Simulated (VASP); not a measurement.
Te: single point with PBE

Crystal: Te.

```
Te
1.0
     4.45400    0.00000    0.00000
    -2.22700    3.85728    0.00000
     0.00000    0.00000    5.92400
Te
3
Direct
  0.73100 0.73100 0.00000
  0.00000 0.26900 0.66667
  0.26900 0.00000 0.33333
```

```json
{
 "Program": "VASP 6.6.1",
 "Task": "single point",
 "Functional": "PBE",
 "Potentials or basis": "VASP PAW PBE potentials, release 64 (Te)",
 "Cutoff": "520 eV",
 "k mesh": "7 × 7 × 5",
 "Occupations": "gaussian, width 0.014 eV",
 "Spin": "no spin polarisation"
}
```

* Pressure: 1.5 GPa
* Largest force: 0.160 eV/Å
* Band gap on the k mesh: 0.63 eV (least direct gap 0.78 eV)

Forces in eV/Å, atoms in the order of the input:
```
Te  -0.080 -0.139  0.000
Te  -0.080  0.139  0.000
Te   0.160  0.000  0.000
```

Stress tensor (GPa, compression positive):
```
1.31 0.00 0.00
0.00 1.31 0.00
0.00 0.00 1.74
```

Levels at points of the mesh, in eV from the valence-band top:
| k point | band 5 | band 6 | band 7 | band 8 | band 9 | band 10 | band 11 | band 12 | band 13 | band 14 |
| --- | --- | --- | --- | --- | --- | --- | --- | --- | --- | --- |
| (0.00, 0.00, 0.00) | -2.59 | -2.59 | -1.52 | -1.52 | -0.69 | 1.17 | 1.17 | 1.77 | 5.12 | 5.12 |

Wall time 22 s on 1 thread of AMD EPYC 9R45 96-Core Processor (Zen 5), with other jobs on the host, peak memory 0.21 GiB.

Caveat: spin-orbit coupling is left out, which moves the levels of the heavy elements. A k mesh can miss the band edges.
